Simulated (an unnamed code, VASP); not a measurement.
One calculation of AlGa3Ru, two programs

File INCAR:

```
ALGO     = Normal         # electronic algorithm
EDIFF    = 1E-6           # SCF threshold, eV
EDIFFG   = -0.04          # ionic threshold
ENCUT    = 600            # plane-wave cutoff, eV
GGA      = PE             # functional
IBRION   = 2              # ionic algorithm
ISIF     = 3              # what is computed and relaxed
ISMEAR   = 0              # smearing method
LASPH    = True           # aspherical terms in the spheres
LCHARG   = False          # write CHGCAR
LREAL    = False          # projectors in reciprocal space
LWAVE    = False          # write WAVECAR
NELM     = 60             # most SCF steps
NSW      = 90             # ionic steps
PREC     = Accurate       # precision mode
SIGMA    = 0.1            # smearing width, eV
```

The input KPOINTS:

```
k-points
0
Gamma
  4 4 4
```

The input POSCAR:

```
AlGa3Ru
1.0
    4.0921542949      0.0000000000      0.0000000000
    0.0000000000      4.0921542949      0.0000000000
    0.0000000000      0.0000000000      4.1434344239
Al Ga Ru
1 3 1
Direct
    0.0000000000      0.0000000000      0.0000000000
    0.5000000000      0.5000000000      0.9750000000
    0.0000000000      0.5000000000      0.4850000000
    0.5000000000      0.0000000000      0.4850000000
    0.5000000000      0.5000000000      0.5150000000
```

Input for the unnamed code:

```yaml
crystal:
  lattice:
    - [4.0921542949, 0.0, 0.0]
    - [0.0, 4.0921542949, 0.0]
    - [0.0, 0.0, 4.1434344239]
  atoms:
    - { symbol: Al, position: [0.0, 0.0, 0.0] }
    - { symbol: Ga, position: [0.5, 0.5, 0.975] }
    - { symbol: Ga, position: [0.0, 0.5, 0.485] }
    - { symbol: Ga, position: [0.5, 0.0, 0.485] }
    - { symbol: Ru, position: [0.5, 0.5, 0.515] }
basis:
  ecutwfc: 420
kpoints:
  mp_grid: { grid: [4, 4, 4] }
hamiltonian:
  xc: pbe
scf:
  occupations: { method: gaussian, width: 0.1 }
  lower_state_search: "off"
output:
  forces: true
  stress: true
  eigenvalues: true
relax:
  adjacent_minimum: "off"
  f_tol: 0.04
  max_steps: 70
  cell: { stress_tol: 0.4 }
```

Alike in both runs: task relaxation of cell and atoms; functional PBE; k mesh 4 × 4 × 4; occupations gaussian, width 0.1 eV; no spin polarisation.

|  | VASP | unnamed code |
| --- | --- | --- |
| version | VASP 6.6.1 | unnamed code |
| potentials or method | VASP PAW PBE potentials, release 64 (Al, Ga_d, Ru_pv), cutoff 600 eV | scalar-relativistic, plane waves, PAW |
| valence electrons in the cell | 56 | 58 |

```tsv
	VASP	unnamed code	unnamed code less VASP
gap on the k mesh at the Fermi level, each at its own relaxed structure (eV)	none	none	-
relaxed volume (Å³/atom)	22.10	22.26	+0.166
relaxed length of the cell vector where the two differ most in proportion (Å)	4.803	4.842	+0.0390
```

A gap of «none» marks a metal or a gap that the smearing closes. VASP's potentials hold 56 valence electrons a cell and the unnamed code's 58, so a difference there can come from the potentials and not from the codes.

The k mesh is coarse, so the values compare programs but aren't converged. Noted on VASP's run: the volume moved by over 15 %.

Cost of the runs:

|  | unnamed code | VASP |
| --- | --- | --- |
| wall time | 97 s | not given |
| run on | 1 thread | 1 core |
| processor | Arm Neoverse V1 | AMD EPYC 9R14 (Zen 4) |
| launch command | `dft run input.yaml --threads 1 --pin off --max-ram 2560MiB --backend cpu --events-out ev --progress --plain --runs-dir out` | `mpirun -np 1 vasp_std > vasp.out` |

Each time is that of a single run on a shared host, so it is rough. The unnamed code's time covers its whole relaxation, of 15 steps. The unnamed code was a development build. These times show the scale of the cost.
